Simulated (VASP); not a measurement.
# Cd3Te2Se (P1) in VASP: single point with PBE

Aim: the single point of Cd3Te2Se with PBE.

Program: VASP 6.6.1. These are calculated values, not measurements. Logs are shortened: lines on timing, memory, paths and dates and some standing lists are left out, and cuts for length are marked.

## Step 1: The cell of the first run

The typed cell holds 12 atoms: a = 4.585 Å, b = 7.931 Å, c = 11.216 Å, α = 89.93°, β = 90.03°, γ = 89.99°.

## Step 2: Single point, PBE

File INCAR:

```
PREC = Accurate
ENCUT = 520
EDIFF = 1E-6
ISMEAR = 0
SIGMA = 0.2
LREAL = False
LASPH = True
NELM = 100
ALGO = Normal
ISIF = 2
LWAVE = False
LCHARG = False
GGA = PE
NBANDS = 66
```

File KPOINTS:

```
regular mesh
0
Gamma
  6 4 2
```

File POSCAR:

```
Cd3Te2Se
1.0
    2.2923728192     -3.9709937389      0.0012401768
   -6.8683816971     -3.9657903006     -0.0050675828
   -0.0077855191     -0.0010219996    -11.2164348058
Cd Te Se
6 4 2
Direct
   -0.0004614301     -0.0001939238      0.0003246572
    0.4986500273      0.5000041697      0.0007271463
    0.4988555124      0.8336601082      0.3463707552
    0.0018404805      0.3333093037      0.3460801960
    0.0015668647      0.6665794990      0.6538264723
    0.4999511742      0.1667991227      0.6539320494
   -0.0009780214     -0.0000086606      0.2548019108
    0.5013336867      0.5002095091      0.2550791657
   -0.0012451008      0.6663866302      0.9092276647
    0.4993549109      0.1666667873      0.9093029600
    0.5009482502      0.8333637018      0.5852635918
    0.0001836454      0.3332237529      0.5850654305
```

Potentials or basis: VASP PAW PBE potentials, release 64 (Cd, Te, Se).

Launch:

```
$ cat potpaw_PBE.64/Cd/POTCAR potpaw_PBE.64/Te/POTCAR potpaw_PBE.64/Se/POTCAR > POTCAR
$ mpirun -np 1 vasp_std > vasp.out
```

OUTCAR:

```text
PREC = Accurate
   ENCUT = 520
   EDIFF = 1E-6
   ISMEAR = 0
   LREAL = False
   LASPH = True
   NELM = 100
   ISIF = 2
   GGA = PE

 ion  position               nearest neighbor table
   1  1.000  1.000  0.000-   9 2.84  10 2.84  10 2.84   7 2.85
   2  0.499  0.500  0.001-   9 2.84  10 2.84   9 2.84   8 2.85
   3  0.499  0.834  0.346-  11 2.68   7 2.84   8 2.84   7 2.84
   4  0.002  0.333  0.346-  12 2.68   8 2.84   7 2.84   8 2.84
   5  0.002  0.667  0.654-  11 2.75  12 2.76  11 2.76   9 2.86
   6  0.500  0.167  0.654-  12 2.75  11 2.76  12 2.76  10 2.86
   7  0.999  1.000  0.255-   3 2.84   4 2.84   3 2.84   1 2.85
   8  0.501  0.500  0.255-   4 2.84   3 2.84   4 2.84   2 2.85
   9  0.999  0.666  0.909-   2 2.84   1 2.84   2 2.84   5 2.86
  10  0.499  0.167  0.909-   1 2.84   1 2.84   2 2.84   6 2.86
  11  0.501  0.833  0.585-   3 2.68   5 2.75   6 2.76   5 2.76
  12  0.000  0.333  0.585-   4 2.68   6 2.75   5 2.76   6 2.76

  LATTYP: Found a triclinic cell.
 ALAT       =    12.1151491417
 B/A-ratio  =     0.3784656702
 C/A-ratio  =     0.6546423584
 COS(alpha) =     0.0000888387
 COS(beta)  =     0.0012238766
 COS(gamma) =     0.3779670326

  Lattice vectors:

 A1 = (   2.2845873001,  -3.9720157385, -11.2151946290)
 A2 = (   2.2923728192,  -3.9709937389,   0.0012401768)
 A3 = (  -6.8683816971,  -3.9657903006,  -0.0050675828)

Analysis of symmetry for initial positions (statically):
=====================================================================
 Subroutine PRICEL returns:
 Original cell was already a primitive cell.

 Routine SETGRP: Setting up the symmetry group for a
 triclinic supercell.

 Subroutine GETGRP returns: Found  1 space group operations
 (whereof  1 operations were pure point group operations)
 out of a pool of  2 trial point group operations.

The static configuration has the point symmetry C_1 .

Analysis of symmetry for dynamics (positions and initial velocities):
=====================================================================
 Subroutine PRICEL returns:
 Original cell was already a primitive cell.

 Routine SETGRP: Setting up the symmetry group for a
 triclinic supercell.

 Subroutine GETGRP returns: Found  1 space group operations
 (whereof  1 operations were pure point group operations)
 out of a pool of  2 trial point group operations.

The dynamic configuration has the point symmetry C_1 .

 Subroutine INISYM returns: Found  1 space group operations
 (whereof  1 operations are pure point group operations),
 and found     1 'primitive' translations

----------------------------------------------------------------------------------------

                                     Primitive cell

  volume of cell :     407.8896

  direct lattice vectors                    reciprocal lattice vectors
     2.292372819 -3.970993739  0.001240177     0.109054073 -0.188871484 -0.000058487
    -6.868381697 -3.965790301 -0.005067583    -0.109197176 -0.063037253  0.000081539
    -0.007785519 -0.001022000-11.216434806     0.000061393  0.000007597 -0.089154932

  length of vectors
     4.585168040  7.931089807 11.216437554     0.218094548  0.126086182  0.089154954

  position of ions in fractional coordinates (direct lattice)
     0.999538570  0.999806076  0.000324657
     0.498650027  0.500004170  0.000727146
     0.498855512  0.833660108  0.346370755
     0.001840481  0.333309304  0.346080196
     0.001566865  0.666579499  0.653826472
     0.499951174  0.166799123  0.653932049
     0.999021979  0.999991339  0.254801911
     0.501333687  0.500209509  0.255079166
     0.998754899  0.666386630  0.909227665
     0.499354911  0.166666787  0.909302960
     0.500948250  0.833363702  0.585263592
     0.000183645  0.333223753  0.585065431

  ion indices of the primitive-cell ions
   primitive index   ion index
                 1           1
                 2           2
                 3           3
                 4           4
                 5           5
                 6           6
                 7           7
                 8           8
                 9           9
                10          10
                11          11
                12          12

----------------------------------------------------------------------------------------

 KPOINTS: regular mesh

Automatic generation of k-mesh.
 Grid dimensions read from file:
 generate k-points for:    6    4    2

 Generating k-lattice:

  Cartesian coordinates                     Fractional coordinates (reciprocal lattice)
     0.018175679 -0.031478581 -0.000009748     0.166666667 -0.000000000  0.000000000
    -0.027299294 -0.015759313  0.000020385     0.000000000  0.250000000  0.000000000
     0.000030697  0.000003799 -0.044577466    -0.000000000  0.000000000  0.500000000

  Length of vectors
     0.036349091  0.031521545  0.044577477

  Shift w.r.t. Gamma in fractional coordinates (k-lattice)
     0.000000000  0.000000000  0.000000000

 Subroutine IBZKPT returns following result:
 ===========================================

 Found     28 irreducible k-points:

 Following reciprocal coordinates:
            Coordinates               Weight
  0.000000  0.000000  0.000000      1.000000
  0.166667  0.000000  0.000000      2.000000
  0.333333  0.000000  0.000000      2.000000
  0.500000  0.000000  0.000000      1.000000
 -0.000000  0.250000  0.000000      2.000000
  0.166667  0.250000  0.000000      2.000000
[... 16 lines left out ...]
 -0.333333  0.250000  0.500000      2.000000
 -0.166667  0.250000  0.500000      2.000000
 [... further k-points ...]
   k-points           NKPTS =     28   k-points in BZ     NKDIM =     28   number of bands    NBANDS=     66
   number of dos      NEDOS =    301   number of ions     NIONS =     12
   total plane-waves  NPLWV = 181440
   dimension x,y,z NGX =    36 NGY =   60 NGZ =   84
   dimension x,y,z NGXF=    72 NGYF=  120 NGZF=  168
   ions per type =               6   4   2
   NGX,Y,Z   is equivalent  to a cutoff of  13.05, 12.58, 12.45 a.u.
   NGXF,Y,Z  is equivalent  to a cutoff of  26.11, 25.15, 24.90 a.u.
 SYSTEM =  unknown system
   PREC   = accura    normal or accurate (medium, high low for compatibility)
   ISTART =      0    job   : 0-new  1-cont  2-samecut
   ICHARG =      2    charge: 1-file 2-atom 10-const
   ISPIN  =      1    spin polarized calculation?
   LNONCOLLINEAR =      F non collinear calculations
   LSORBIT =      F    spin-orbit coupling
   LASPH  =      T    aspherical Exc in radial PAW
   ENCUT  =  520.0 eV  38.22 Ry    6.18 a.u.   8.53 14.75 20.86*2*pi/ulx,y,z
   NELM   =    100;   NELMIN=  2; NELMDL= -5     # of ELM steps
   EDIFF  = 0.1E-05   stopping-criterion for ELM
   LREAL  =      F    real-space projection
   EDIFFG = 0.1E-04   stopping-criterion for IOM
   NSW    =      0    number of steps for IOM
   IBRION =     -1    ionic relax: 0-MD 1-quasi-New 2-CG
   NFREE  =      0    steps in history (QN), initial steepest desc. (CG)
   ISIF   =      2    stress and relaxation
   ISYM   =      2    0-nonsym 1-usesym 2-fastsym
   POTIM  = 0.5000    time-step for ionic-motion
   TEBEG  =    0.0;   TEEND  =   0.0 temperature during run
   PSTRESS=    0.0 pullay stress
   NELECT =     108.0000    total number of electrons
   NUPDOWN=      -1.0000    fix difference up-down
   EMIN   =  10.00;   EMAX   =-10.00  energy-range for DOS
   EFERMI =   0.00;   METHOD = LEGACY
   ISMEAR =     0;   SIGMA  =   0.20  broadening in eV -4-tet -1-fermi 0-gaus
   EFERMI_NEDOS =   21; number of points for ismear=-14 and -15
   IALGO  =     38    algorithm
   IMIX   =      4    mixing-type and parameters
     AMIX     =   0.40;   BMIX     =  1.00
     AMIX_MAG =   1.60;   BMIX_MAG =  1.00
  volume/ion in A,a.u.               =      33.99       229.38
  Fermi-wavevector in a.u.,A,eV,Ry     =   1.051240  1.986556 15.035873  1.105105
  Thomas-Fermi vector in A             =   2.186275
   LORBIT       =      0    0 simple, 1 ext, 2 COOP (PROOUT), +10 PAW based schemes
   GGA     = PE    functional components
   LHFCALC =     F    Hartree Fock is set to
   AEXX    =    0.0000 exact exchange contribution
   IVDW    =     0    specifies the selected vdW correction
   LEPSILON=     F    determine dielectric tensor
   LRPA    =     F    only Hartree local field effects (RPA)
 non-spin polarized calculation
 Gauss-broadening in eV      SIGMA  =   0.20
  energy-cutoff  :      520.00
  volume of cell :      407.89
 maximum number of plane-waves:     11034
 NGX is ok and might be reduce to    36

 number of electron     108.0000020 magnetization

 Free energy of the ion-electron system (eV)
  ---------------------------------------------------
  ext. energy  EPLUGINS =         0.00000000
  ---------------------------------------------------
  free energy    TOTEN  =       -30.06506484 eV

  energy without entropy =      -30.05926070  energy(sigma->0) =      -30.06216277

 E-fermi :   1.7569     XC(G=0):  -8.4184

 val. band max:        1.5783814358   @ k =   0.0000   0.0000   0.0000
 cond. band min:       1.8267316431   @ k =   0.0000   0.0000   0.0000
 fundamental gap:      0.2483502073
 Fermi energy:         1.7569325076

 k-point     1 :       0.0000    0.0000    0.0000
  band No.  band energies     occupation
      1     -10.8302      2.00000
      2     -10.6610      2.00000
      3      -9.2568      2.00000
      4      -9.0892      2.00000
      5      -8.9538      2.00000
      6      -8.8992      2.00000
[... 58 lines left out ...]
     65       6.4527      0.00000
     66       6.6298      0.00000

 k-point     2 :       0.1667    0.0000    0.0000
  band No.  band energies     occupation
      1     -10.7979      2.00000
      2     -10.6517      2.00000
      3      -9.2015      2.00000
      4      -9.0495      2.00000
      5      -8.9336      2.00000
      6      -8.8935      2.00000
[... 1507 lines left out ...]
     65       6.4170      0.00000
     66       6.8017      0.00000

 k-point    24 :      -0.1667    0.2500    0.5000
  band No.  band energies     occupation
      1     -10.7761      2.00000
      2     -10.6730      2.00000
      3      -9.1687      2.00000
      4      -9.0205      2.00000
      5      -8.9776      2.00000
      6      -8.9104      2.00000
[... 58 lines left out ...]
     65       6.4213      0.00000
     66       6.4606      0.00000

 [... further k-points ...]
[... 5 lines left out ...]
  --------------------------------------------------------------------------------------
  -------------------------------------------------------------------------------------
  Total        0.4112304      0.3866468      0.4572145      0.0014356      0.0033201     -0.0242128
  in kB        1.6152998      1.5187362      1.7959238      0.0056391      0.0130413     -0.0951070
  external PRESSURE =       1.6433199 kB  Pullay stress =       0.0000000 kB

 VOLUME and BASIS-vectors are now :
 -----------------------------------------------------------------------------
  energy-cutoff  :      520.00
  volume of cell :      407.89
      direct lattice vectors                 reciprocal lattice vectors
     2.292372819 -3.970993739  0.001240177     0.109054073 -0.188871484 -0.000058487
    -6.868381697 -3.965790301 -0.005067583    -0.109197176 -0.063037253  0.000081539
    -0.007785519 -0.001022000-11.216434806     0.000061393  0.000007597 -0.089154932

 POSITION                                       TOTAL-FORCE (eV/Angst)
 -----------------------------------------------------------------------------------
     -4.57574     -7.93418     -0.00747         0.000093      0.000490     -0.008503
     -2.29113     -3.96305     -0.01007         0.001838     -0.001135     -0.005916
     -4.58503     -5.28743     -3.88865         0.002851     -0.001950      0.014457
     -2.28777     -1.32950     -3.88347        -0.002023      0.003577      0.011008
     -4.57982     -2.65040     -7.33698        -0.001594      0.004632      0.004782
     -0.00466     -2.64746     -7.33501         0.002241     -0.001285      0.004779
     -4.58018     -7.93313     -2.86180         0.000680     -0.001398      0.010133
     -2.28837     -3.97478     -2.86299        -0.001024      0.001908      0.011624
     -2.29456     -6.60973    -10.20043        -0.001102     -0.003107     -0.000826
     -0.00710     -2.64483    -10.19936         0.000346     -0.001624     -0.000467
     -4.58006     -5.29481     -6.56817        -0.000220      0.000667     -0.020504
     -2.29284     -1.32282     -6.56404        -0.002085     -0.000776     -0.020569
 -----------------------------------------------------------------------------------
    total drift:                                0.000126     -0.000055     -0.000064

  FREE ENERGIE OF THE ION-ELECTRON SYSTEM (eV)
  ---------------------------------------------------
  free  energy   TOTEN  =       -30.0650648361 eV

  energy  without entropy=      -30.0592606980  energy(sigma->0) =      -30.06216277
```

Run time: 20 min. Hardware: 1 thread of Intel Xeon 8481C, shared host; peak memory 0.84 GiB.

Results:

```yaml
Free_energy: -30.0651 eV
Pressure: 0.2 GPa
Largest_force: 0.021 eV/Å
Band_gap_on_the_k_mesh: 0.25 eV
```

Forces on the atoms (eV/Å):
```
Cd   0.000  0.000 -0.009
Cd   0.002 -0.001 -0.006
Cd   0.003 -0.002  0.014
Cd  -0.002  0.004  0.011
Cd  -0.002  0.005  0.005
Cd   0.002 -0.001  0.005
Te   0.001 -0.001  0.010
Te  -0.001  0.002  0.012
Te  -0.001 -0.003 -0.001
Te   0.000 -0.002  0.000
Se   0.000  0.001 -0.021
Se  -0.002 -0.001 -0.021
```

Caveat: semilocal functionals underestimate gaps, and a narrow one can read as zero; spin-orbit coupling is left out, which moves the levels of the heavy elements.
